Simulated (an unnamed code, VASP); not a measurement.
**BN in VASP and in the unnamed code**

```
B N
1.0
     3.62600    0.00000    0.00000
     0.00000   -3.62600    0.00000
     0.00000    0.00000   -3.62600
B N
4 4
Direct
  0.00000 0.50000 0.50000
  0.50000 0.00000 0.50000
  0.50000 0.50000 0.00000
  0.00000 0.00000 0.00000
  0.75000 0.75000 0.77758
  0.25000 0.25000 0.75000
  0.25000 0.75000 0.25000
  0.75000 0.25000 0.25000
```

Alike in both runs: task single point; functional r2SCAN; k mesh 6 × 6 × 6; occupations gaussian, width 0.05 eV; no spin polarisation.

```csv
,VASP,unnamed code
version,VASP 6.6.1,unnamed code
potentials or method,"VASP PAW PBE potentials, release 64 (B_h, N_h)","scalar-relativistic, plane waves, PAW"
plane-wave cutoff (eV),1460,500
valence electrons in the cell,32,32
```

```tsv
	VASP	unnamed code	unnamed code less VASP
gap on the k mesh at the Fermi level (eV)	4.72	4.72	+0.005
least direct gap on the mesh (eV)	4.72	4.72	+0.005
pressure (GPa)	-4.7	-4.2	+0.48
traceless stress, the component that is largest in VASP (GPa)	-0.55	-0.56	-0.002
rms of the force components (eV/Å)	0.798	0.798	-0.0005
```

VASP's potentials were made for PBE, not for r2SCAN. Atom by atom the forces differ by 0.001 eV/Å (rms over components).

Run times:

|  | VASP | unnamed code |
| --- | --- | --- |
| wall time | not given | 3.3 s |
| run on | 1 core | 2 threads |
| processor | AMD EPYC 9R45 (Zen 5) | Intel Xeon 6975P-C (Granite Rapids) |
| launch command | `mpirun -np 1 vasp_std > vasp.out` | `dft run input.yaml --threads 2 --pin off --max-ram 5120MiB --backend cpu --events-out ev --progress --plain --runs-dir out` |

Each run was timed once on a host shared with other jobs, which can slow it. A run may also have computed things that aren't shown. The unnamed code was a development build. These times show the scale of the cost.
